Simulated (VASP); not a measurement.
Here is a VASP 6.6.1 calculation.

INCAR

```
ALGO     = Normal         # electronic algorithm
EDIFF    = 1E-6           # SCF threshold, eV
ENCUT    = 600            # plane-wave cutoff, eV
GGA      = PE             # functional
GGA_COMPAT= False        
ISIF     = 2              # what is computed and relaxed
ISMEAR   = 0              # smearing method
LASPH    = True           # aspherical terms in the spheres
LCHARG   = True           # write CHGCAR
LELF     = True           # ELF
LMAXMIX  = 6              # l up to which the mixer works
LREAL    = False          # projectors in reciprocal space
LVHAR    = True         
LWAVE    = False          # write WAVECAR
NBANDS   = 34             # bands
NELM     = 200            # most SCF steps
PREC     = Accurate       # precision mode
SIGMA    = 0.1            # smearing width, eV
```

File KPOINTS:

```
k-points
0
Gamma
  4 4 4
```

File POSCAR:

```
HoHgF4
1.0
    0.0000000000      3.6287148600      3.6287148600
    3.6287148600      0.0000000000      3.6287148600
    3.6287148600      3.6287148600      0.0000000000
Ho Hg F
1 1 4
Direct
    0.2500000000      0.2500000000      0.2500000000
    0.5000000000      0.5000000000      0.5000000000
    0.8751941800      0.8751941800      0.3744174500
    0.3744174500      0.8751941800      0.8751941800
    0.8751941800      0.3744174500      0.8751941800
    0.8751941800      0.8751941800      0.8751941800
```

Potentials or basis: VASP PAW PBE potentials, release 64 (Ho_3, Hg, F), 4f in core.

The run is started by

```console
$ cat potpaw_PBE.64/Ho_3/POTCAR potpaw_PBE.64/Hg/POTCAR potpaw_PBE.64/F/POTCAR > POTCAR
$ mpirun -np 1 vasp_std > vasp.out
```

Estimate the band gap on the k mesh.

zero (an odd number of electrons rules out a gap without spin polarisation).

Predict the pressure.

-10.0 GPa.

Estimate the largest force.

0.196 eV/Å.

Forces on the atoms (eV/Å):
```
Ho   0.000  0.000  0.000
Hg   0.000  0.000  0.000
F   -0.113 -0.113  0.113
F    0.113 -0.113 -0.113
F   -0.113  0.113 -0.113
F    0.113  0.113  0.113
```

Caveat: the k points lie up to 0.37 Å⁻¹ apart, too coarse for converged energies and pressures of a metal; spin-orbit coupling is left out, which moves the levels of the heavy elements; the 4f electrons are frozen in the core, so they carry no moment and show no levels; an odd number of electrons without spin polarisation forces a metal; a magnetic or distorted state may lie lower; the run has no spin polarisation. Spin polarisation is off, so any magnetic state and its effect on volume and gap are missing.

Run time: the PBE single point behind this (6 atoms in its input) took 42 s (wall time) on one MPI rank of Intel Xeon Platinum 8488C (Sapphire Rapids). The host was shared, so the time is rough.
